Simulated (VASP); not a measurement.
Set up this calculation in VASP 6.6.1, as the native input.

```
Task                   : single point
Functional             : r2SCAN
Potentials or basis    : VASP PAW PBE potentials, release 64 (Li_sv, Cl)
Cutoff                 : 520 eV
k mesh                 : 12 × 12 × 4
Occupations            : gaussian, width 0.01 eV
Spin                   : no spin polarisation
Dipole correction      : no
Further INCAR settings : ALGO = Normal; EDIFF = 1e-07; NBANDS = 18
```

The system is LiCl.

```
CELL_PARAMETERS angstrom
4.09863 0.00000 0.00000
-2.04931 3.54952 0.00000
0.00000 0.00000 6.22446
ATOMIC_POSITIONS crystal
Li 0.33333 0.66667 0.99213
Li 0.66667 0.33333 0.49213
Cl 0.33333 0.66667 0.38287
Cl 0.66667 0.33333 0.88287
```

This cell differs from its parent crystal: biaxial xy strain +5.2%.

These files were run (other wordings do the same):

POSCAR

```
LiCl
1.0
    4.0986288315      0.0000000000      0.0000000000
   -2.0493144158      3.5495166887      0.0000000000
    0.0000000000      0.0000000000      6.2244572281
Li Cl
2 2
Direct
    0.3333333333      0.6666666667     -0.0078656557
    0.6666666667      0.3333333333      0.4921343443
    0.3333333333      0.6666666667      0.3828656557
    0.6666666667      0.3333333333      0.8828656557
```

INCAR.step1

```
SYSTEM = LiCl
PREC     = Accurate       ! precision mode
ENCUT    = 520            ! plane-wave cutoff, eV
ISMEAR   = 0              ! smearing method
SIGMA    = 0.01           ! smearing width, eV
LREAL    = .False.        ! projectors in reciprocal space
LASPH    = .True.         ! aspherical terms in the spheres
NELM     = 80             ! most SCF steps
NBANDS   = 18             ! bands
GGA      = PE             ! functional
ALGO     = Normal         ! electronic algorithm
EDIFF    = 1E-4           ! SCF threshold, eV
LWAVE    = .True.         ! write WAVECAR
LCHARG   = .False.        ! write CHGCAR
```

INCAR.step2

```
SYSTEM = LiCl
PREC     = Accurate       ! precision mode
ENCUT    = 520            ! plane-wave cutoff, eV
EDIFF    = 1E-7           ! SCF threshold, eV
ISMEAR   = 0              ! smearing method
SIGMA    = 0.01           ! smearing width, eV
LREAL    = .False.        ! projectors in reciprocal space
LASPH    = .True.         ! aspherical terms in the spheres
NELM     = 80             ! most SCF steps
ALGO     = Normal         ! electronic algorithm
ISIF     = 2              ! what is computed and relaxed
LWAVE    = .False.        ! write WAVECAR
LCHARG   = .False.        ! write CHGCAR
METAGGA  = R2SCAN         ! meta-GGA
LMIXTAU  = .True.       
NBANDS   = 18             ! bands
ISTART   = 1
```

KPOINTS

```
Automatic mesh
0
Gamma
  12 12 4
  0 0 0
```

Potentials or basis: VASP PAW PBE potentials, release 64 (Li_sv, Cl).

Command:

```console
$ cat potpaw_PBE.64/Li_sv/POTCAR potpaw_PBE.64/Cl/POTCAR > POTCAR
$ cp INCAR.step1 INCAR
$ mpirun -np 1 vasp_std > vasp.out
$ cp INCAR.step2 INCAR
$ mpirun -np 1 vasp_std > vasp.out
```

It gave:

The band gap on the k mesh is 6.27 eV.

Caveat: the cell differs from its parent crystal (biaxial xy strain +5.2%); the structure was generated, so it needn't be the stable form of LiCl.

It took 3.3 min on 1 thread of AMD EPYC 9R45 96-Core Processor (Zen 5), with other jobs on the host, peak memory 0.21 GiB.
